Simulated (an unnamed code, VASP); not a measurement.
# GaP in VASP and in the unnamed code

INCAR

```
SYSTEM = GaP
PREC = Accurate
ENCUT = 520
EDIFF = 1E-6
ISMEAR = 0
SIGMA = 0.05
LREAL = .False.
LASPH = .True.
NELM = 60
ALGO = Normal
ISIF = 2
LWAVE = .False.
LCHARG = .False.
GGA = PE
NBANDS = 36
```

Contents of KPOINTS:

```
regular mesh
0
Gamma
  8 8 3
  0 0 0
```

Contents of POSCAR:

```
GaP
1.0
    2.7252500000     -2.7252500000      0.0000000000
    2.7252500000      0.0000000000     -2.7252500000
    5.4505000000      5.4505000000      5.4505000000
Ga P
3 3
Direct
    0.6666666667      0.6666666667      0.3333333333
    0.0000000000      0.0000000000      0.0000000000
    0.3333333333      0.3333333333      0.6666666667
    0.6666666667      0.6666666667      0.0833333333
    1.0000000000      1.0000000000      0.7500000000
    0.3333333333      0.3333333333      0.4166666667
```

Input for the unnamed code:

```yaml
crystal:
  lattice:
    - [2.72525, -2.72525, 0.0]
    - [2.72525, 0.0, -2.72525]
    - [5.4505, 5.4505, 5.4505]
  atoms:
    - { symbol: Ga, position: [0.6666666667, 0.6666666667, 0.3333333333] }
    - { symbol: Ga, position: [0.0, 0.0, 0.0] }
    - { symbol: Ga, position: [0.3333333333, 0.3333333333, 0.6666666667] }
    - { symbol: P, position: [0.6666666667, 0.6666666667, 0.0833333333] }
    - { symbol: P, position: [1.0, 1.0, 0.75] }
    - { symbol: P, position: [0.3333333333, 0.3333333333, 0.4166666667] }
basis:
  ecutwfc: 420
kpoints:
  mp_grid: { grid: [8, 8, 3] }
hamiltonian:
  xc: pbe
scf:
  occupations: { method: gaussian, width: 0.05 }
output:
  forces: true
  stress: true
  eigenvalues: true
  write_density: true
  write_potential: true
  elf: true
  volumetric_format: npy
```

Alike in both runs: task single point; functional PBE; k mesh 8 × 8 × 3; occupations gaussian, width 0.05 eV; no spin polarisation.

|  | VASP | unnamed code |
| --- | --- | --- |
| version | VASP 6.6.1 | unnamed code |
| potentials or method | VASP PAW PBE potentials, release 64 (Ga_d, P), cutoff 520 eV | scalar-relativistic, plane waves, PAW |
| valence electrons in the cell | 54 | 54 |

|  | VASP | unnamed code | unnamed code less VASP |
| --- | --- | --- | --- |
| gap on the k mesh at the Fermi level (eV) | 1.66 | 1.66 | 0.000 |
| least direct gap on the mesh (eV) | 1.83 | 1.83 | +0.002 |
| pressure (GPa) | 2.5 | 2.5 | +0.02 |

Time and hardware:

|  | VASP | unnamed code |
| --- | --- | --- |
| wall time | not given | 7.8 s |
| run on | 1 core | 2 threads |
| processor | Intel Xeon 8259CL | Arm Neoverse V1 |
| launch command | `mpirun -np 1 vasp_std > vasp.out` | `dft run input.yaml --threads 2 --pin off --max-ram 5120MiB --backend cpu --events-out ev --progress --plain --runs-dir out` |

Each run was timed once on a host shared with other jobs, which can slow it. A time includes anything else that the run computed. The unnamed code was a development build.
